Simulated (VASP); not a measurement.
# Na7H8O8 (a cell with a defect) in VASP: a series of runs

The runs below take Na7H8O8 (a cell with a defect) through single point, with PBE, revPBE.

Everything below comes from runs of VASP 6.6.1. Logs are shortened: lines on timing, memory, paths and dates and some standing lists are left out, and cuts for length are marked.

### 1 The cell of the first run

The cell holds a defect, 23 atoms: a = 7.747 Å, b = 7.747 Å, c = 7.747 Å, α = 105.86°, β = 111.31°, γ = 111.31°.

### 2 Single point, PBE

File INCAR:

```
SYSTEM = Na7H8O8
PREC = Accurate
ENCUT = 520
EDIFF = 1E-6
ISMEAR = 0
SIGMA = 0.05
LREAL = .False.
LASPH = .True.
NELM = 120
ALGO = Normal
ISIF = 2
LWAVE = .False.
LCHARG = .False.
GGA = PE
NBANDS = 70
NELECT = 106.0
GGA_COMPAT = .False.
```

File KPOINTS:

```
regular mesh
0
Gamma
  4 4 4
  0 0 0
```

File POSCAR:

```
Na7H8O8
1.0
    4.3709275082      4.3709275082     -4.6699355811
   -4.3709275082      4.3709275082      4.6699355811
    4.3709275082     -4.3709275082      4.6699355811
Na H O
7 8 8
Direct
   -0.0273459122      0.4863270887      0.4863270887
    0.5000000563      0.4863271001      0.0136729561
    0.5000000563      0.0136729561      0.4863271001
    0.0273459122      0.0136729561      0.0136729561
    0.5000000563      0.7500000730      0.7500000730
    0.0000000000      0.7629360116      0.2629359553
    0.0000000000      0.2370640781      0.7370641344
    0.2137696171      0.4566620866      0.1704316475
    0.2698658346      0.9471246337      0.7169904120
    0.7301341635      0.9471246378      0.1772588613
    0.7862303810      0.4566620866      0.7428924113
    0.2698658346      0.3227411835      0.5528754052
    0.2137696171      0.7571076317      0.0433379583
    0.7301341635      0.7830095125      0.5528754052
    0.7862303810      0.3295682944      0.0433379697
    0.2257661556      0.3536587385      0.0794248379
    0.2506133991      0.8449309328      0.5955442756
    0.7493865990      0.8449308298      0.0943174889
    0.7742338425      0.3536587385      0.6278925248
    0.2506133991      0.4056824489      0.6550691061
    0.2257661556      0.8721075182      0.1463413063
    0.7493867134      0.9044557633      0.6550691061
    0.7742338425      0.4205751040      0.1463413177
```

Potentials or basis: VASP PAW PBE potentials, release 64 (Na_pv, H, O).

Command:

```bash
$ cat potpaw_PBE.64/Na_pv/POTCAR potpaw_PBE.64/H/POTCAR potpaw_PBE.64/O/POTCAR > POTCAR
$ mpirun -np 1 vasp_std > vasp.out
```

OUTCAR:

```text
SYSTEM = Na7H8O8
   PREC = Accurate
   ENCUT = 520
   EDIFF = 1E-6
   ISMEAR = 0
   LREAL = .False.
   LASPH = .True.
   NELM = 120
   ISIF = 2
   GGA = PE
   NELECT = 106.0

 ion  position               nearest neighbor table
   1  0.973  0.486  0.486-  19 2.31  23 2.31
   2  0.500  0.486  0.014-  23 2.31  16 2.31
   3  0.500  0.014  0.486-  19 2.31  21 2.31
   4  0.027  0.014  0.014-  21 2.31  16 2.31
   5  0.500  0.750  0.750-  18 2.35  17 2.35  22 2.35  20 2.35
   6  0.000  0.763  0.263-  21 2.25  23 2.25  18 2.32  17 2.32
   7  0.000  0.237  0.737-  16 2.25  19 2.25  22 2.32  20 2.32
   8  0.214  0.457  0.170-  16 0.97
   9  0.270  0.947  0.717-  17 0.97
  10  0.730  0.947  0.177-  18 0.97
  11  0.786  0.457  0.743-  19 0.97
  12  0.270  0.323  0.553-  20 0.97
  13  0.214  0.757  0.043-  21 0.97
  14  0.730  0.783  0.553-  22 0.97
  15  0.786  0.330  0.043-  23 0.97
  16  0.226  0.354  0.079-   8 0.97   7 2.25   4 2.31   2 2.31
  17  0.251  0.845  0.596-   9 0.97   6 2.32   5 2.35
  18  0.749  0.845  0.094-  10 0.97   6 2.32   5 2.35
  19  0.774  0.354  0.628-  11 0.97   7 2.25   1 2.31   3 2.31
  20  0.251  0.406  0.655-  12 0.97   7 2.32   5 2.35
  21  0.226  0.872  0.146-  13 0.97   6 2.25   4 2.31   3 2.31
  22  0.749  0.904  0.655-  14 0.97   7 2.32   5 2.35
  23  0.774  0.421  0.146-  15 0.97   6 2.25   1 2.31   2 2.31

  LATTYP: Found a body centered tetragonal cell.
 ALAT       =     8.7418550164
 C/A-ratio  =     1.0684083807

  Lattice vectors:

 A1 = (   4.3709275082,  -4.3709275082,  -4.6699355811)
 A2 = (  -4.3709275082,   4.3709275082,  -4.6699355811)
 A3 = (   4.3709275082,   4.3709275082,   4.6699355811)

Analysis of symmetry for initial positions (statically):
=====================================================================
 Subroutine PRICEL returns:
 Original cell was already a primitive cell.

 Routine SETGRP: Setting up the symmetry group for a
 body centered tetragonal supercell.

 Subroutine GETGRP returns: Found  8 space group operations
 (whereof  2 operations were pure point group operations)
 out of a pool of 16 trial point group operations.

The static configuration has the point symmetry C_2 .
 The point group associated with its full space group is D_2d.

Analysis of symmetry for dynamics (positions and initial velocities):
=====================================================================
 Subroutine PRICEL returns:
 Original cell was already a primitive cell.

 Routine SETGRP: Setting up the symmetry group for a
 body centered tetragonal supercell.

 Subroutine GETGRP returns: Found  8 space group operations
 (whereof  2 operations were pure point group operations)
 out of a pool of 16 trial point group operations.

The dynamic configuration has the point symmetry C_2 .
 The point group associated with its full space group is D_2d.

 Subroutine INISYM returns: Found  8 space group operations
 (whereof  2 operations are pure point group operations),
 and found     1 'primitive' translations

----------------------------------------------------------------------------------------

                                     Primitive cell

  volume of cell :     356.8766

  direct lattice vectors                    reciprocal lattice vectors
     4.370927508  4.370927508 -4.669935581     0.114392197  0.114392197  0.000000000
    -4.370927508  4.370927508  4.669935581     0.000000000  0.114392197  0.107067858
     4.370927508 -4.370927508  4.669935581     0.114392197  0.000000000  0.107067858

  length of vectors
     7.747148695  7.747148695  7.747148695     0.161774996  0.156681527  0.156681527

  position of ions in fractional coordinates (direct lattice)
     0.972654088  0.486327089  0.486327089
     0.500000056  0.486327100  0.013672956
     0.500000056  0.013672956  0.486327100
     0.027345912  0.013672956  0.013672956
     0.500000056  0.750000073  0.750000073
     0.000000000  0.762936012  0.262935955
[... 15 lines left out ...]
     0.749386713  0.904455763  0.655069106
     0.774233843  0.420575104  0.146341318

  ion indices of the primitive-cell ions
   primitive index   ion index
                 1           1
                 2           2
                 3           3
                 4           4
                 5           5
                 6           6
[... 15 lines left out ...]
                22          22
                23          23

----------------------------------------------------------------------------------------

 KPOINTS: regular mesh

Automatic generation of k-mesh.
 Grid dimensions read from file:
 generate k-points for:    4    4    4

 Generating k-lattice:

  Cartesian coordinates                     Fractional coordinates (reciprocal lattice)
     0.028598049  0.028598049  0.000000000     0.250000000  0.000000000  0.000000000
     0.000000000  0.028598049  0.026766965    -0.000000000  0.250000000  0.000000000
     0.028598049  0.000000000  0.026766965    -0.000000000  0.000000000  0.250000000

  Length of vectors
     0.040443749  0.039170382  0.039170382

  Shift w.r.t. Gamma in fractional coordinates (k-lattice)
     0.000000000  0.000000000  0.000000000

 Subroutine IBZKPT returns following result:
 ===========================================

 Found     13 irreducible k-points:

 Following reciprocal coordinates:
            Coordinates               Weight
  0.000000  0.000000  0.000000      1.000000
  0.250000  0.000000  0.000000      4.000000
  0.500000  0.000000  0.000000      2.000000
  0.000000  0.250000  0.000000      8.000000
  0.250000  0.250000  0.000000     16.000000
  0.000000  0.500000  0.000000      4.000000
  0.250000  0.500000 -0.000000      8.000000
  0.250000  0.250000  0.250000      2.000000
 -0.250000  0.250000  0.250000      2.000000
  0.500000  0.500000  0.250000      8.000000
  0.250000 -0.250000  0.250000      4.000000
  0.500000 -0.250000  0.250000      4.000000
  0.500000  0.500000  0.500000      1.000000
   k-points           NKPTS =     13   k-points in BZ     NKDIM =     13   number of bands    NBANDS=     70
   number of dos      NEDOS =    301   number of ions     NIONS =     23
   total plane-waves  NPLWV = 216000
   dimension x,y,z NGX =    60 NGY =   60 NGZ =   60
   dimension x,y,z NGXF=   120 NGYF=  120 NGZF=  120
   ions per type =               7   8   8
   NGX,Y,Z   is equivalent  to a cutoff of  12.88, 12.88, 12.88 a.u.
   NGXF,Y,Z  is equivalent  to a cutoff of  25.75, 25.75, 25.75 a.u.
 SYSTEM =  Na7H8O8
   PREC   = accura    normal or accurate (medium, high low for compatibility)
   ISTART =      0    job   : 0-new  1-cont  2-samecut
   ICHARG =      2    charge: 1-file 2-atom 10-const
   ISPIN  =      1    spin polarized calculation?
   LNONCOLLINEAR =      F non collinear calculations
   LSORBIT =      F    spin-orbit coupling
   LASPH  =      T    aspherical Exc in radial PAW
   ENCUT  =  520.0 eV  38.22 Ry    6.18 a.u.  14.40 14.40 14.40*2*pi/ulx,y,z
   NELM   =    120;   NELMIN=  2; NELMDL= -5     # of ELM steps
   EDIFF  = 0.1E-05   stopping-criterion for ELM
   LREAL  =      F    real-space projection
   EDIFFG = 0.1E-04   stopping-criterion for IOM
   NSW    =      0    number of steps for IOM
   IBRION =     -1    ionic relax: 0-MD 1-quasi-New 2-CG
   NFREE  =      0    steps in history (QN), initial steepest desc. (CG)
   ISIF   =      2    stress and relaxation
   ISYM   =      2    0-nonsym 1-usesym 2-fastsym
   POTIM  = 0.5000    time-step for ionic-motion
   TEBEG  =    0.0;   TEEND  =   0.0 temperature during run
   PSTRESS=    0.0 pullay stress
   NELECT =     106.0000    total number of electrons
   NUPDOWN=      -1.0000    fix difference up-down
   EMIN   =  10.00;   EMAX   =-10.00  energy-range for DOS
   EFERMI =   0.00;   METHOD = LEGACY
   ISMEAR =     0;   SIGMA  =   0.05  broadening in eV -4-tet -1-fermi 0-gaus
   EFERMI_NEDOS =   21; number of points for ismear=-14 and -15
   IALGO  =     38    algorithm
   IMIX   =      4    mixing-type and parameters
     AMIX     =   0.40;   BMIX     =  1.00
     AMIX_MAG =   1.60;   BMIX_MAG =  1.00
  volume/ion in A,a.u.               =      15.52       104.71
  Fermi-wavevector in a.u.,A,eV,Ry     =   1.092289  2.064126 16.233036  1.193095
  Thomas-Fermi vector in A             =   2.228551
   LORBIT       =      0    0 simple, 1 ext, 2 COOP (PROOUT), +10 PAW based schemes
   GGA     = PE    functional components
   LHFCALC =     F    Hartree Fock is set to
   AEXX    =    0.0000 exact exchange contribution
   IVDW    =     0    specifies the selected vdW correction
   LEPSILON=     F    determine dielectric tensor
   LRPA    =     F    only Hartree local field effects (RPA)
 non-spin polarized calculation
 Gauss-broadening in eV      SIGMA  =   0.05
  energy-cutoff  :      520.00
  volume of cell :      356.88
 maximum number of plane-waves:      9677
 NGX is ok and might be reduce to    60
   NGX = 29   NGY = 29   NGZ = 29

 number of electron     105.9999985 magnetization

 Free energy of the ion-electron system (eV)
  ---------------------------------------------------
  ext. energy  EPLUGINS =         0.00000000
  ---------------------------------------------------
  free energy    TOTEN  =      -105.69273792 eV

  energy without entropy =     -105.69273792  energy(sigma->0) =     -105.69273792

 E-fermi :  -1.8325     XC(G=0):  -6.9457

 val. band max:       -2.1141662235   @ k =   0.2500   0.0000   0.0000
 cond. band min:       0.6044712324   @ k =   0.0000   0.0000   0.0000
 fundamental gap:      2.7186374558
 Fermi energy:        -1.8324983744

 k-point     1 :       0.0000    0.0000    0.0000
  band No.  band energies     occupation
      1     -23.4510      2.00000
      2     -23.4339      2.00000
      3     -23.4339      2.00000
      4     -23.4265      2.00000
      5     -23.4244      2.00000
      6     -23.3937      2.00000
[... 57 lines left out ...]
     64       5.8399      0.00000
     65       5.9704      0.00000

 k-point     2 :       0.2500    0.0000    0.0000
  band No.  band energies     occupation
      1     -23.4517      2.00000
      2     -23.4324      2.00000
      3     -23.4322      2.00000
      4     -23.4268      2.00000
      5     -23.4257      2.00000
      6     -23.3910      2.00000
[... 805 lines left out ...]
     64       7.0045      0.00000
     65       7.0444      0.00000
 [bands above 65 left out]

------------------------ aborting loop because EDIFF is reached ----------------------------------------

  FORCE on cell =-STRESS in cart. coord.  units (eV):
  Direction    XX          YY          ZZ          XY          YZ          ZX
  --------------------------------------------------------------------------------------
  -------------------------------------------------------------------------------------
  Total        1.2366843      1.2366843      3.5346816      0.0000000     -0.0000000     -0.0000000
  in kB        5.5520241      5.5520241     15.8687528      0.0000000     -0.0000000     -0.0000000
  external PRESSURE =       8.9909337 kB  Pullay stress =       0.0000000 kB

 VOLUME and BASIS-vectors are now :
 -----------------------------------------------------------------------------
  energy-cutoff  :      520.00
  volume of cell :      356.88
      direct lattice vectors                 reciprocal lattice vectors
     4.370927508  4.370927508 -4.669935581     0.114392197  0.114392197  0.000000000
    -4.370927508  4.370927508  4.669935581     0.000000000  0.114392197  0.107067858
     4.370927508 -4.370927508  4.669935581     0.114392197  0.000000000  0.107067858

 POSITION                                       TOTAL-FORCE (eV/Angst)
 -----------------------------------------------------------------------------------
      4.25140      4.25140      0.00000         0.004083      0.004083      0.000000
      0.11953      4.25140     -0.00000        -0.004083      0.004083      0.000000
      4.25140      0.11953     -0.00000         0.004083     -0.004083      0.000000
      0.11953      0.11953      0.00000        -0.004083     -0.004083      0.000000
      2.18546      2.18546      4.66994         0.000000     -0.000000      0.000000
     -2.18546      2.18546      4.79076         0.000000     -0.000000      0.010028
[... 15 lines left out ...]
      2.18546      4.36557      3.78329        -0.000000      0.023260      0.117901
      2.18546      4.58278     -0.96816         0.000000     -0.021601      0.116550
 -----------------------------------------------------------------------------------
    total drift:                                0.000571      0.000159     -0.000285

  FREE ENERGIE OF THE ION-ELECTRON SYSTEM (eV)
  ---------------------------------------------------
  free  energy   TOTEN  =      -105.6927379168 eV

  energy  without entropy=     -105.6927379168  energy(sigma->0) =     -105.69273792
```

It took 13 min on 1 thread of Oxide Virtual Turin-like, shared host; peak memory 0.59 GiB.

Results:

* Free energy: -105.6927 eV
* Largest force: 0.140 eV/Å

Forces on the atoms (eV/Å):
```
Na   0.004  0.004  0.000
Na  -0.004  0.004  0.000
Na   0.004 -0.004  0.000
Na  -0.004 -0.004  0.000
Na   0.000  0.000  0.000
Na   0.000  0.000  0.010
Na   0.000  0.000 -0.010
H   -0.011  0.000  0.139
H    0.023  0.000  0.135
H   -0.023  0.000  0.135
H    0.011  0.000  0.139
H    0.000  0.023 -0.135
H    0.000 -0.011 -0.139
H    0.000 -0.023 -0.135
H    0.000  0.011 -0.139
O    0.022  0.000 -0.117
O   -0.023  0.000 -0.118
O    0.023  0.000 -0.118
O   -0.022  0.000 -0.117
O    0.000 -0.023  0.118
O    0.000  0.022  0.117
O    0.000  0.023  0.118
O    0.000 -0.022  0.117
```

Levels at points of the mesh, in eV from the Fermi level:
| k point | band 50 | band 51 | band 52 | band 53 | band 54 | band 55 | band 56 | band 57 |
| --- | --- | --- | --- | --- | --- | --- | --- | --- |
| (0.00, 0.00, 0.00) | -0.43 | -0.38 | -0.28 | -0.28 | 2.44 | 5.36 | 5.36 | 5.79 |
| (0.50, 0.00, 0.00) | -0.59 | -0.55 | -0.40 | -0.29 | 3.75 | 3.85 | 5.00 | 5.04 |
| (0.00, 0.50, 0.00) | -0.52 | -0.52 | -0.39 | -0.32 | 3.68 | 3.81 | 5.40 | 5.58 |
| (0.50, 0.50, 0.50) | -0.67 | -0.59 | -0.35 | -0.35 | 4.11 | 4.82 | 4.82 | 4.89 |

Caveat: the cell carries a net charge on a neutralising background, which shifts energy and pressure; the cell is charged against a uniform background, so pressure and absolute levels hang on convention.

### 3 Single point, revPBE

File INCAR:

```
  PREC = Accurate
  ENCUT = 520
  EDIFF = 1E-6
  ISMEAR = 0
  SIGMA = 0.05
  LREAL = False
  LASPH = True
  NELM = 120
  ALGO = Normal
  ISIF = 2
  LWAVE = False
  LCHARG = False
  GGA = RE
  NBANDS = 70
  NELECT = 106.0
  GGA_COMPAT = False
```

File KPOINTS:

```
regular mesh
0
Gamma
  4 4 4
```

File POSCAR:

```
Na7H8O8
1.0
    4.3709275082      4.3709275082     -4.6699355811
   -4.3709275082      4.3709275082      4.6699355811
    4.3709275082     -4.3709275082      4.6699355811
Na H O
7 8 8
Direct
    0.0000000000      0.5000000000      0.5000000000
    0.5000000000      0.4870665761     -0.0129334239
    0.5000000000      0.0129334239      0.5129334239
    0.4726512774      0.2363256387      0.2363256387
    0.5273487226      0.7636743613      0.7636743613
    0.0000000000      0.7636743613      0.2363256387
    0.0000000000      0.2363256387      0.7636743613
    0.2862299517      0.4928939463      0.2066639946
    0.2301344396      0.9272585212      0.6971240816
    0.7137700483      0.9204340429      0.2066639946
    0.7698655604      0.4669896420      0.6971240816
    0.2301344396      0.3028759184      0.5330103580
    0.2862299517      0.7933360054      0.0795659571
    0.7137700483      0.7933360054      0.5071060537
    0.7698655604      0.3028759184      0.0727414788
    0.2742369700      0.3778970848      0.1036601148
    0.2493867498      0.8443166726      0.5949299229
    0.7257630300      0.8294231448      0.1036601148
    0.7506132502      0.3455431731      0.5949299229
    0.2493867498      0.4050700771      0.6544568269
    0.2742369700      0.8963398852      0.1705768552
    0.7257630300      0.8963398852      0.6221029152
    0.7506132502      0.4050700771      0.1556833274
```

Potentials or basis: VASP PAW PBE potentials, release 64 (Na_pv, H, O).

Command:

```bash
$ cat potpaw_PBE.64/Na_pv/POTCAR potpaw_PBE.64/H/POTCAR potpaw_PBE.64/O/POTCAR > POTCAR
$ mpirun -np 1 vasp_std > vasp.out
```

It took 9.3 min on 1 thread of Oxide Virtual Turin-like, shared host; peak memory 0.58 GiB.

The run converged. Its results:

- Free energy: -102.9944 eV
- Largest force: 0.106 eV/Å

Forces in eV/Å, atoms in the order of the input:
```
Na   0.000  0.000  0.000
Na   0.000  0.000 -0.040
Na   0.000  0.000  0.040
Na   0.003  0.003  0.000
Na  -0.003 -0.003  0.000
Na   0.003 -0.003  0.000
Na  -0.003  0.003  0.000
H    0.000  0.000  0.094
H    0.000 -0.019  0.105
H    0.000  0.000  0.094
H    0.000  0.019  0.105
H   -0.019  0.000 -0.105
H    0.000  0.000 -0.094
H    0.000  0.000 -0.094
H    0.019  0.000 -0.105
O    0.000 -0.083  0.016
O    0.000  0.008  0.010
O    0.000  0.083  0.016
O    0.000 -0.008  0.010
O    0.008  0.000 -0.010
O   -0.083  0.000 -0.016
O    0.083  0.000 -0.016
O   -0.008  0.000 -0.010
```

Levels at points of the mesh, in eV from the Fermi level:
| k point | band 50 | band 51 | band 52 | band 53 | band 54 | band 55 | band 56 | band 57 |
| --- | --- | --- | --- | --- | --- | --- | --- | --- |
| (0.00, 0.00, 0.00) | -0.38 | -0.34 | -0.24 | -0.24 | 2.71 | 5.61 | 5.61 | 6.05 |
| (0.50, 0.00, 0.00) | -0.54 | -0.49 | -0.36 | -0.24 | 4.00 | 4.10 | 5.26 | 5.30 |
| (0.00, 0.50, 0.00) | -0.48 | -0.47 | -0.34 | -0.27 | 3.94 | 4.06 | 5.65 | 5.82 |
| (0.50, 0.50, 0.50) | -0.62 | -0.55 | -0.31 | -0.31 | 4.38 | 5.06 | 5.06 | 5.14 |

Caveat: the cell carries a net charge on a neutralising background, which shifts energy and pressure; the cell is charged against a uniform background, so pressure and absolute levels hang on convention; the PAW data sets were made with another functional, which shifts forces and pressure a little.
